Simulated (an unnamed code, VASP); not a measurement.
**Two plane-wave programs on HfO2**

```
Hf O
1.0
     0.07628    2.55487    2.55487
     2.55487    0.07628    2.55487
     2.55487    2.55487    0.07628
Hf O
1 2
Direct
  0.00000 0.00000 0.00000
  0.24805 0.24805 0.24805
  0.75195 0.75195 0.75195
```

Change from the starting cell: epitaxial_111 strain -2.0%.

Alike in both runs: task single point; functional HSE06; k mesh 6 × 6 × 6; no spin polarisation.

|  | VASP | unnamed code |
| --- | --- | --- |
| version | VASP 6.6.1 | unnamed code |
| potentials or method | VASP PAW PBE potentials, release 64 (Hf_pv, O) | plane waves, PAW |
| plane-wave cutoff (eV) | 520 | 420 |
| occupations | gaussian, width 0.01 eV | fixed |
| valence electrons in the cell | 22 | 38 |

|  | VASP | unnamed code | unnamed code less VASP |
| --- | --- | --- | --- |
| gap on the k mesh at the Fermi level (eV) | 5.42 | 5.46 | +0.041 |
| pressure (GPa) | -0.9 | 4.2 | +5.09 |
| traceless stress, the component that is largest in VASP (GPa) | -2.25 | -2.37 | -0.123 |
| rms of the force components (eV/Å) | 0.023 | 0.007 | -0.0167 |

Atom by atom the forces differ by 0.017 eV/Å (rms over components). One of these differences is far larger than is usual between the two programs; its cause wasn't traced. VASP's potentials hold 22 valence electrons a cell and the unnamed code's 38, so a difference there can come from the potentials and not from the codes. The unnamed code's warnings: stress exchange threshold loose, stress scf threshold loose.

Spin-orbit coupling is off throughout.

Time and hardware:

- unnamed code: 83 s of wall time on 1 NVIDIA H100 GPU, with 2 threads of an AMD EPYC 7R13 (Zen 3).

Each time is that of a single run on a host shared with other jobs, which can slow it. A run may also have computed things that aren't shown. The unnamed code was a development build.
